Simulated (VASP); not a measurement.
# B18N18O (a cell with a defect): single point with PBE

B18N18O (a cell with a defect):

```
CELL_PARAMETERS angstrom
7.46503 0.00000 0.00000
-3.73252 6.46491 0.00000
0.00000 0.00000 6.49548
ATOMIC_POSITIONS crystal
B 0.12157 0.24681 0.23295
B 0.20878 0.08373 0.79082
B 0.12177 0.58161 0.23892
B 0.20756 0.41898 0.76489
B 0.12240 0.91810 0.23698
B 0.20525 0.75036 0.76882
B 0.45860 0.26560 0.29568
B 0.53652 0.08379 0.78914
B 0.45804 0.58204 0.20687
B 0.52585 0.40028 0.70216
B 0.45634 0.91914 0.25000
B 0.53710 0.74770 0.76083
B 0.78531 0.24761 0.24715
B 0.87296 0.08418 0.75881
B 0.78573 0.58201 0.20854
B 0.87049 0.41817 0.75066
B 0.78789 0.91543 0.22895
B 0.86999 0.74664 0.74780
N 0.09553 0.19518 0.76888
N 0.22913 0.13556 0.23615
N 0.09382 0.52874 0.75862
N 0.23333 0.47061 0.22883
N 0.09334 0.86043 0.77160
N 0.23237 0.80395 0.24918
N 0.42719 0.19026 0.81800
N 0.56695 0.13798 0.26809
N 0.42638 0.53024 0.76179
N 0.56994 0.47553 0.17968
N 0.42715 0.86075 0.77631
N 0.56588 0.80535 0.22607
N 0.76076 0.19499 0.76238
N 0.89805 0.13704 0.23916
N 0.76178 0.52781 0.72981
N 0.89875 0.47080 0.23536
N 0.76122 0.86183 0.74859
N 0.89940 0.80504 0.22144
O 0.45851 0.33309 0.49887
```

```yaml
Program: VASP 6.6.1
Task: single point
Functional: PBE
Potentials_or_basis: VASP PAW PBE potentials, release 64 (B, N, O)
Cutoff: 520 eV
k_mesh: 1 × 1 × 1
Occupations: fermi-dirac, width 0.01 eV
Spin: no spin polarisation
Dipole_correction: no
Charge: -2
Further_INCAR_settings: LREAL = Auto; ALGO = Normal; EDIFF = 1e-06; NBANDS = 99; NELECT = 152.0
```

```yaml
Largest_force: 0.055 eV/Å
```

Forces in eV/Å, atoms in the order of the input:
```
B   -0.003  0.008 -0.002
B   -0.006  0.006  0.007
B    0.000  0.002  0.001
B    0.005 -0.007  0.001
B    0.005 -0.003  0.001
B    0.001  0.000  0.000
B    0.003 -0.025 -0.048
B    0.005  0.002  0.007
B   -0.008 -0.001 -0.008
B    0.003  0.018  0.052
B   -0.004  0.000  0.002
B    0.003  0.001  0.001
B    0.001  0.007 -0.001
B    0.000 -0.002 -0.002
B    0.006 -0.002 -0.006
B    0.001 -0.007  0.000
B   -0.001  0.000 -0.003
B   -0.001  0.003 -0.005
N   -0.002  0.000  0.003
N    0.011  0.001  0.000
N   -0.002 -0.001  0.001
N   -0.002 -0.001 -0.001
N   -0.004 -0.002  0.001
N    0.000  0.001 -0.001
N    0.005  0.008  0.000
N   -0.011  0.004  0.003
N    0.008  0.000 -0.002
N    0.002 -0.009 -0.002
N    0.001  0.001 -0.001
N    0.000 -0.001  0.001
N   -0.003  0.001  0.000
N    0.001  0.000  0.000
N   -0.012 -0.004 -0.001
N    0.001 -0.001  0.001
N    0.000  0.000  0.000
N    0.000  0.000  0.000
O   -0.005  0.001 -0.001
```

Levels at points of the mesh, in eV from the Fermi level:
| k point | band 74 | band 75 | band 76 | band 77 | band 78 | band 79 |
| --- | --- | --- | --- | --- | --- | --- |
| (0.00, 0.00, 0.00) | -1.28 | -0.94 | -0.27 | 2.83 | 3.55 | 3.64 |

Wall time 82 s on 1 thread of Intel(R) Xeon(R) Processor (Emerald Rapids) (shared host), peak memory 0.36 GiB.

Caveat: the k points lie up to 0.97 Å⁻¹ apart, too coarse for converged energies, forces and pressures; the cell carries a net charge on a neutralising background, which shifts energy and pressure; the cell is charged against a uniform background, so pressure and absolute levels hang on convention.
